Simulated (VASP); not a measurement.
# Ni (Fm-3m) in VASP: single point with PBE

Aim: the single point of Ni with PBE.

All numbers are computed with VASP 6.6.1; they aren't measurements. Logs are shortened: lines on timing, memory, paths and dates and some standing lists are left out, and cuts for length are marked.

## (1) The cell of the first run

Symmetry: Fm-3m, No. 225, cubic system. The conventional cell has a = 3.519 Å, b = 3.519 Å, c = 3.519 Å, α = 90.00°, β = 90.00°, γ = 90.00°. Ni (site symmetry m-3m) has 12 Ni at 2.49 Å within 3.3 Å.

## (2) Single point, PBE, collinear spin, ferromagnetic start

The input, INCAR:

```
SYSTEM = Ni
PREC = Accurate
ENCUT = 600
EDIFF = 1E-6
ISMEAR = -1
SIGMA = 0.05
LREAL = .FALSE.
LASPH = .TRUE.
NELM = 200
ALGO = Normal
ISIF = 2
LWAVE = .FALSE.
LCHARG = .FALSE.
ISPIN = 2
MAGMOM = 0.76
LORBIT = 11
LMAXMIX = 4
GGA = PE
NBANDS = 15
GGA_COMPAT = .FALSE.
```

The input, KPOINTS:

```
Automatic mesh
0
G
  22 22 22
  0 0 0
```

The input, POSCAR:

```
Ni
1.0
    0.0000000000      1.7593096190      1.7593096190
    1.7593096190      0.0000000000      1.7593096190
    1.7593096190      1.7593096190      0.0000000000
Ni
1
Direct
    0.0000000000      0.0000000000      0.0000000000
```

Potentials or basis: VASP PAW PBE potentials, release 64 (Ni).

Command:

```bash
cat potpaw_PBE.64/Ni/POTCAR > POTCAR
mpirun -np 1 vasp_std > vasp.out
```

OUTCAR:

```text
SYSTEM = Ni
   PREC = Accurate
   ENCUT = 600
   EDIFF = 1E-6
   ISMEAR = -1
   LREAL = .FALSE.
   LASPH = .TRUE.
   NELM = 200
   ISIF = 2
   ISPIN = 2
   LORBIT = 11
   GGA = PE

 ion  position               nearest neighbor table
   1  0.000  0.000  0.000-

  LATTYP: Found a face centered cubic cell.
 ALAT       =     3.5186192380

  Lattice vectors:

 A1 = (   0.0000000000,   1.7593096190,   1.7593096190)
 A2 = (   1.7593096190,   0.0000000000,   1.7593096190)
 A3 = (   1.7593096190,   1.7593096190,   0.0000000000)

Analysis of symmetry for initial positions (statically):
=====================================================================
 Subroutine PRICEL returns:
 Original cell was already a primitive cell.

 Routine SETGRP: Setting up the symmetry group for a
 face centered cubic supercell.

 Subroutine GETGRP returns: Found 48 space group operations
 (whereof 48 operations were pure point group operations)
 out of a pool of 48 trial point group operations.

The static configuration has the point symmetry O_h .

Analysis of symmetry for dynamics (positions and initial velocities):
=====================================================================
 Subroutine PRICEL returns:
 Original cell was already a primitive cell.

 Routine SETGRP: Setting up the symmetry group for a
 face centered cubic supercell.

 Subroutine GETGRP returns: Found 48 space group operations
 (whereof 48 operations were pure point group operations)
 out of a pool of 48 trial point group operations.

The dynamic configuration has the point symmetry O_h .

Analysis of structural, dynamic, and magnetic symmetry:
=====================================================================
 Subroutine PRICEL returns:
 Original cell was already a primitive cell.

 Routine SETGRP: Setting up the symmetry group for a
 face centered cubic supercell.

 Subroutine GETGRP returns: Found 48 space group operations
 (whereof 48 operations were pure point group operations)
 out of a pool of 48 trial point group operations.

The overall configuration has the point symmetry O_h .

 Subroutine INISYM returns: Found 48 space group operations
 (whereof 48 operations are pure point group operations),
 and found     1 'primitive' translations

----------------------------------------------------------------------------------------

                                     Primitive cell

  volume of cell :      10.8907

  direct lattice vectors                    reciprocal lattice vectors
     0.000000000  1.759309619  1.759309619    -0.284202391  0.284202391  0.284202391
     1.759309619  0.000000000  1.759309619     0.284202391 -0.284202391  0.284202391
     1.759309619  1.759309619  0.000000000     0.284202391  0.284202391 -0.284202391

  length of vectors
     2.488039524  2.488039524  2.488039524     0.492252981  0.492252981  0.492252981

  position of ions in fractional coordinates (direct lattice)
     0.000000000  0.000000000  0.000000000

  ion indices of the primitive-cell ions
   primitive index   ion index
                 1           1

----------------------------------------------------------------------------------------

 KPOINTS: Automatic mesh

Automatic generation of k-mesh.
 Grid dimensions read from file:
 generate k-points for:   22   22   22

 Generating k-lattice:

  Cartesian coordinates                     Fractional coordinates (reciprocal lattice)
    -0.012918290  0.012918290  0.012918290     0.045454545  0.000000000  0.000000000
     0.012918290 -0.012918290  0.012918290     0.000000000  0.045454545  0.000000000
     0.012918290  0.012918290 -0.012918290     0.000000000  0.000000000  0.045454545

  Length of vectors
     0.022375135  0.022375135  0.022375135

  Shift w.r.t. Gamma in fractional coordinates (k-lattice)
     0.000000000  0.000000000  0.000000000

 Subroutine IBZKPT returns following result:
 ===========================================

 Found    328 irreducible k-points:

 Following reciprocal coordinates:
            Coordinates               Weight
  0.000000  0.000000  0.000000      1.000000
  0.045455  0.000000  0.000000      8.000000
  0.090909  0.000000  0.000000      8.000000
  0.136364  0.000000  0.000000      8.000000
  0.181818  0.000000  0.000000      8.000000
  0.227273  0.000000  0.000000      8.000000
[... 16 lines left out ...]
  0.500000  0.045455  0.000000     24.000000
 -0.454545  0.045455  0.000000     24.000000
 [... further k-points ...]
   k-points           NKPTS =    328   k-points in BZ     NKDIM =    328   number of bands    NBANDS=     15
   number of dos      NEDOS =    301   number of ions     NIONS =      1
   total plane-waves  NPLWV =   8000
   dimension x,y,z NGX =    20 NGY =   20 NGZ =   20
   dimension x,y,z NGXF=    40 NGYF=   40 NGZF=   40
   ions per type =               1
   NGX,Y,Z   is equivalent  to a cutoff of  13.36, 13.36, 13.36 a.u.
   NGXF,Y,Z  is equivalent  to a cutoff of  26.73, 26.73, 26.73 a.u.
 SYSTEM =  Ni
   PREC   = accura    normal or accurate (medium, high low for compatibility)
   ISTART =      0    job   : 0-new  1-cont  2-samecut
   ICHARG =      2    charge: 1-file 2-atom 10-const
   ISPIN  =      2    spin polarized calculation?
   LNONCOLLINEAR =      F non collinear calculations
   LSORBIT =      F    spin-orbit coupling
   LASPH  =      T    aspherical Exc in radial PAW
   ENCUT  =  600.0 eV  44.10 Ry    6.64 a.u.   4.97  4.97  4.97*2*pi/ulx,y,z
   NELM   =    200;   NELMIN=  2; NELMDL= -5     # of ELM steps
   EDIFF  = 0.1E-05   stopping-criterion for ELM
   LREAL  =      F    real-space projection
   EDIFFG = 0.1E-04   stopping-criterion for IOM
   NSW    =      0    number of steps for IOM
   IBRION =     -1    ionic relax: 0-MD 1-quasi-New 2-CG
   NFREE  =      0    steps in history (QN), initial steepest desc. (CG)
   ISIF   =      2    stress and relaxation
   ISYM   =      2    0-nonsym 1-usesym 2-fastsym
   POTIM  = 0.5000    time-step for ionic-motion
   TEBEG  =    0.0;   TEEND  =   0.0 temperature during run
   PSTRESS=    0.0 pullay stress
   NELECT =      10.0000    total number of electrons
   NUPDOWN=      -1.0000    fix difference up-down
   EMIN   =  10.00;   EMAX   =-10.00  energy-range for DOS
   EFERMI =   0.00;   METHOD = LEGACY
   ISMEAR =    -1;   SIGMA  =   0.05  broadening in eV -4-tet -1-fermi 0-gaus
   EFERMI_NEDOS =   21; number of points for ismear=-14 and -15
   IALGO  =     38    algorithm
   IMIX   =      4    mixing-type and parameters
     AMIX     =   0.40;   BMIX     =  1.00
     AMIX_MAG =   1.60;   BMIX_MAG =  1.00
  volume/ion in A,a.u.               =      10.89        73.49
  Fermi-wavevector in a.u.,A,eV,Ry     =   1.591192  3.006917 34.448477  2.531892
  Thomas-Fermi vector in A             =   2.689770
   LORBIT       =     11    0 simple, 1 ext, 2 COOP (PROOUT), +10 PAW based schemes
   GGA     = PE    functional components
   LHFCALC =     F    Hartree Fock is set to
   AEXX    =    0.0000 exact exchange contribution
   IVDW    =     0    specifies the selected vdW correction
   LEPSILON=     F    determine dielectric tensor
   LRPA    =     F    only Hartree local field effects (RPA)
 spin polarized calculation
  energy-cutoff  :      600.00
  volume of cell :       10.89
 maximum number of plane-waves:       375
   NGX =  9   NGY =  9   NGZ =  9

 number of electron      10.0000009 magnetization       0.6369755

 Free energy of the ion-electron system (eV)
  ---------------------------------------------------
  ext. energy  EPLUGINS =         0.00000000
  ---------------------------------------------------
  free energy    TOTEN  =        -5.47720556 eV

  energy without entropy =       -5.46321379  energy(sigma->0) =       -5.47020968

 E-fermi :   9.3637     XC(G=0): -13.2497

 val. band max:        9.3625456571   @ k =   0.5000   0.2273   0.0909
 cond. band min:       9.3639446442   @ k =   0.3636   0.0909   0.0455
 fundamental gap:      0.0013989870
 Fermi energy:         9.3636922255

 spin component 1

 k-point     1 :       0.0000    0.0000    0.0000
  band No.  band energies     occupation
      1       0.3584      1.00000
      2       6.9230      1.00000
      3       6.9230      1.00000
      4       6.9230      1.00000
      5       8.0982      1.00000
      6       8.0982      1.00000
      7      33.0783      0.00000
      8      36.9294      0.00000
      9      36.9294      0.00000
     10      36.9294      0.00000
     11      39.8627      0.00000
     12      39.8627      0.00000
     13      39.8627      0.00000
     14      42.8333      0.00000
     15      49.1165      0.00000

 k-point     2 :       0.0455    0.0000    0.0000
  band No.  band energies     occupation
      1       0.4393      1.00000
      2       6.9020      1.00000
      3       6.9412      1.00000
      4       6.9412      1.00000
      5       8.0903      1.00000
      6       8.0903      1.00000
      7      32.8438      0.00000
      8      35.7283      0.00000
      9      36.7211      0.00000
     10      36.7211      0.00000
     11      40.1656      0.00000
     12      40.1656      0.00000
     13      40.6950      0.00000
     14      43.4544      0.00000
     15      48.2214      0.00000
[... 365 lines left out ...]
      3       6.9753      1.00000
      4       8.2728      1.00000
      5       8.7521      1.00000
      6       9.5658      0.01725
      7      15.0883      0.00000
      8      31.1777      0.00000
      9      33.2960      0.00000
     10      33.3705      0.00000
     11      37.6865      0.00000
     12      37.7692      0.00000
     13      43.5546      0.00000
     14      54.2087      0.00000
     15      55.4989      0.00000

 k-point    24 :      -0.4545    0.0455    0.0000
  band No.  band energies     occupation
      1       4.5603      1.00000
      2       6.9184      1.00000
      3       6.9762      1.00000
      4       8.2483      1.00000
      5       8.7119      1.00000
      6       9.4871      0.07814
      7      15.2713      0.00000
      8      31.1055      0.00000
      9      33.1520      0.00000
     10      33.7617      0.00000
     11      37.3377      0.00000
     12      38.0398      0.00000
     13      43.5542      0.00000
     14      54.4779      0.00000
     15      54.5469      0.00000

 [... further k-points ...]

 spin component 2

 k-point     1 :       0.0000    0.0000    0.0000
  band No.  band energies     occupation
      1       0.3241      1.00000
      2       7.6871      1.00000
      3       7.6871      1.00000
      4       7.6871      1.00000
      5       8.6947      1.00000
      6       8.6947      1.00000
      7      32.9144      0.00000
      8      36.9119      0.00000
      9      36.9119      0.00000
     10      36.9119      0.00000
     11      39.9661      0.00000
     12      39.9661      0.00000
     13      39.9661      0.00000
     14      42.7092      0.00000
     15      49.3171      0.00000

 k-point     2 :       0.0455    0.0000    0.0000
  band No.  band energies     occupation
      1       0.4051      1.00000
      2       7.6632      1.00000
      3       7.7061      1.00000
      4       7.7061      1.00000
      5       8.6862      1.00000
      6       8.6863      1.00000
      7      32.7058      0.00000
      8      35.7240      0.00000
      9      36.7207      0.00000
     10      36.7207      0.00000
     11      40.2490      0.00000
     12      40.2490      0.00000
     13      40.7319      0.00000
     14      43.3638      0.00000
     15      48.3967      0.00000
[... 365 lines left out ...]
      3       7.6028      1.00000
      4       8.6285      1.00000
      5       9.5202      0.04186
      6       9.9353      0.00001
      7      15.5094      0.00000
      8      31.0629      0.00000
      9      33.3793      0.00000
     10      33.4477      0.00000
     11      37.7329      0.00000
     12      37.7982      0.00000
     13      43.6798      0.00000
     14      54.5525      0.00000
     15      55.9207      0.00000

 k-point    24 :      -0.4545    0.0455    0.0000
  band No.  band energies     occupation
      1       4.9911      1.00000
      2       7.5335      1.00000
      3       7.6030      1.00000
      4       8.5748      1.00000
      5       9.4789      0.09085
      6       9.9086      0.00002
      7      15.6764      0.00000
      8      31.0055      0.00000
      9      33.2113      0.00000
     10      33.8467      0.00000
     11      37.3849      0.00000
     12      38.0702      0.00000
     13      43.6764      0.00000
     14      54.6191      0.00000
     15      55.1832      0.00000

 [... further k-points ...]

------------------------ aborting loop because EDIFF is reached ----------------------------------------

  FORCE on cell =-STRESS in cart. coord.  units (eV):
  Direction    XX          YY          ZZ          XY          YZ          ZX
  --------------------------------------------------------------------------------------
  -------------------------------------------------------------------------------------
  Total       -0.0015810     -0.0015810     -0.0015810      0.0000000      0.0000000      0.0000000
  in kB       -0.2325870     -0.2325870     -0.2325870      0.0000000      0.0000000      0.0000000
  external PRESSURE =      -0.2325870 kB  Pullay stress =       0.0000000 kB

 VOLUME and BASIS-vectors are now :
 -----------------------------------------------------------------------------
  energy-cutoff  :      600.00
  volume of cell :       10.89
      direct lattice vectors                 reciprocal lattice vectors
     0.000000000  1.759309619  1.759309619    -0.284202391  0.284202391  0.284202391
     1.759309619  0.000000000  1.759309619     0.284202391 -0.284202391  0.284202391
     1.759309619  1.759309619  0.000000000     0.284202391  0.284202391 -0.284202391

 POSITION                                       TOTAL-FORCE (eV/Angst)
 -----------------------------------------------------------------------------------
      0.00000      0.00000      0.00000         0.000000     -0.000000      0.000000
 -----------------------------------------------------------------------------------
    total drift:                                0.000000      0.000000      0.000000

  FREE ENERGIE OF THE ION-ELECTRON SYSTEM (eV)
  ---------------------------------------------------
  free  energy   TOTEN  =        -5.4772055572 eV

  energy  without entropy=       -5.4632137929  energy(sigma->0) =       -5.47020968

 total charge

# of ion       s       p       d       tot
------------------------------------------
    1        0.497   0.497   8.313   9.308

 magnetization (x)

# of ion       s       p       d       tot
------------------------------------------
    1       -0.006  -0.025   0.681   0.650
```

It took 1.8 min on 1 thread of Intel Xeon 8481C, shared host; peak memory 0.21 GiB.

What came out:

| Quantity | Value |
| --- | --- |
| Free energy | -5.4772 eV |
| Pressure | 0.0 GPa |
| Net moment | 0.64 μB per cell |
| Site moments | Ni +0.65 μB |
| Valence electrons inside the program's atomic spheres | Ni 9.31 |

Levels at points of the mesh, in eV from the Fermi level:
Spin up:
```
           k point  band 3  band 4  band 5  band 6  band 7  band 8
(0.00, 0.00, 0.00)   -2.44   -2.44   -1.27   -1.27   23.71   27.57
(0.50, 0.00, 0.00)   -2.42   -0.61   -0.61   -0.29    5.65   22.21
(0.50, 0.50, 0.00)   -0.56   -0.49   -0.49    2.45    9.20   14.81
```
Spin down:
```tsv
k point	band 1	band 2	band 3	band 4	band 5	band 6	band 7	band 8	band 9	band 10
(0.00, 0.00, 0.00)	-9.04	-1.68	-1.68	-1.68	-0.67	-0.67	23.55	27.55	27.55	27.55
(0.50, 0.00, 0.00)	-4.40	-1.79	-1.79	-0.35	0.15	0.15	6.08	22.06	24.74	24.74
(0.50, 0.50, 0.00)	-4.30	-3.57	0.06	0.39	0.39	2.41	9.45	14.82	14.82	19.88
```
